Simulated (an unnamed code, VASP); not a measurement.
In3GaP2: VASP beside the unnamed code

```
In Ga P
1.0
     5.91015    0.00000    0.00000
    -2.95508    5.11834    0.00000
     0.00000    0.00000    4.15111
In Ga P
3 1 2
Direct
  0.50000 0.50000 0.45952
  0.50000 0.00000 0.45952
  0.00000 0.50000 0.45952
  0.00000 0.00000 0.88881
  0.66667 0.33333 0.96314
  0.33333 0.66667 0.96314
```

Change from the starting cell: species swapped into the ErCo3Ge2 type (P6mm, No. 183).

Alike in both runs: task relaxation of cell and atoms; functional PBE; k mesh 3 × 3 × 4; occupations gaussian, width 0.1 eV; no spin polarisation.

|  | VASP | unnamed code |
| --- | --- | --- |
| version | VASP 6.6.1 | unnamed code |
| potentials or method | VASP PAW PBE potentials, release 64 (In_d, Ga_d, P) | scalar-relativistic, plane waves, PAW |
| plane-wave cutoff (eV) | 600 | 420 |
| valence electrons in the cell | 62 | 62 |

|  | VASP | unnamed code | unnamed code less VASP |
| --- | --- | --- | --- |
| gap on the k mesh at the Fermi level, each at its own relaxed structure (eV) | none | none | - |
| relaxed volume (Å³/atom) | 25.54 | 25.47 | -0.075 |
| relaxed length of the cell vector where the two differ most in proportion (Å) | 6.598 | 6.591 | -0.0070 |

A gap of «none» marks a metal or a gap that the smearing closes.

The k mesh is coarse, so the values compare programs but aren't converged. Noted on VASP's run: the volume moved by over 15 %.

Cost of the runs:

- unnamed code: 65 s of wall time on 1 thread of an Intel Xeon at 2.5 GHz (Skylake/Cascade Lake), started by `dft run input.yaml --threads 1 --pin off --max-ram 2560MiB --backend cpu --events-out ev --progress --plain --runs-dir out`.

Each run was timed once on a host shared with other jobs, which can slow it. The unnamed code's time covers its whole relaxation, of 7 steps. The unnamed code was a development build.
